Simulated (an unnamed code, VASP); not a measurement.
## One calculation of Ti2Tl, two programs

File INCAR:

```
SYSTEM = Ti2Tl
ALGO = Fast ; EDIFF = 1E-6
EDIFFG = -0.01 ; ENCUT = 600
GGA = PE ; IBRION = 2
ISIF = 3 ; ISMEAR = 0
LASPH = .TRUE. ; LCHARG = .FALSE.
LREAL = .FALSE. ; LWAVE = .FALSE.
NELM = 100 ; NSW = 100
PREC = Accurate ; SIGMA = 0.1
```

KPOINTS

```
k-points
0
G
  12 12 16
  0 0 0
```

POSCAR

```
Ti2Tl
1.0
    4.7463143017      0.0000000000      0.0000000000
   -2.3731571509      4.1104287596      0.0000000000
    0.0000000000      0.0000000000      2.9211918812
Ti Tl
2 1
Direct
    0.3333333333      0.6666666667      0.5000000000
    0.6666666667      0.3333333333      0.5000000000
    0.0000000000      0.0000000000      0.0000000000
```

Input for the unnamed code:

```yaml
crystal:
  lattice:
    - [4.7463143017, 0.0, 0.0]
    - [-2.3731571509, 4.1104287596, 0.0]
    - [0.0, 0.0, 2.9211918812]
  atoms:
    - { symbol: Ti, position: [0.3333333333, 0.6666666667, 0.5] }
    - { symbol: Ti, position: [0.6666666667, 0.3333333333, 0.5] }
    - { symbol: Tl, position: [0.0, 0.0, 0.0] }
basis:
  ecutwfc: 420
kpoints:
  mp_grid: { grid: [12, 12, 16] }
hamiltonian:
  xc: pbe
scf:
  occupations: { method: gaussian, width: 0.1 }
output:
  forces: true
  stress: true
  eigenvalues: true
relax:
  adjacent_minimum: "off"
  f_tol: 0.01
  max_steps: 80
  cell: { stress_tol: 0.05 }
```

Alike in both runs: task relaxation of cell and atoms; functional PBE; k mesh 12 × 12 × 16; occupations gaussian, width 0.1 eV; no spin polarisation.

```csv
,VASP,unnamed code
version,VASP 6.6.1,unnamed code
potentials or method,"VASP PAW PBE potentials, release 64 (Ti_sv, Tl_d)","scalar-relativistic, plane waves, PAW"
plane-wave cutoff (eV),600,420
valence electrons in the cell,37,37
```

```csv
,VASP,unnamed code,unnamed code less VASP
"gap on the k mesh at the Fermi level, each at its own relaxed structure (eV)",none,none,-
relaxed volume (Å³/atom),19.02,19.02,+0.002
relaxed length of the cell vector where the two differ most in proportion (Å),2.921,2.919,-0.0020
```

A gap of «none» marks a metal or a gap that the smearing closes.

Neither program's run includes spin-orbit coupling.

Cost of the runs:

|  | unnamed code | VASP |
| --- | --- | --- |
| wall time | 50 s | not given |
| run on | 1 thread | 1 core |
| processor | Arm Neoverse V1 | virtual AMD Turin |
| launch command | `dft run input.yaml --threads 1 --pin off --max-ram 2560MiB --backend cpu --events-out ev --progress --plain --runs-dir out` | `mpirun -np 1 vasp_std > vasp.out` |

Each time is that of a single run on a host shared with other jobs, which can slow it. The unnamed code's time covers its whole relaxation, of 4 steps. The unnamed code was a development build. These times show the scale of the cost.
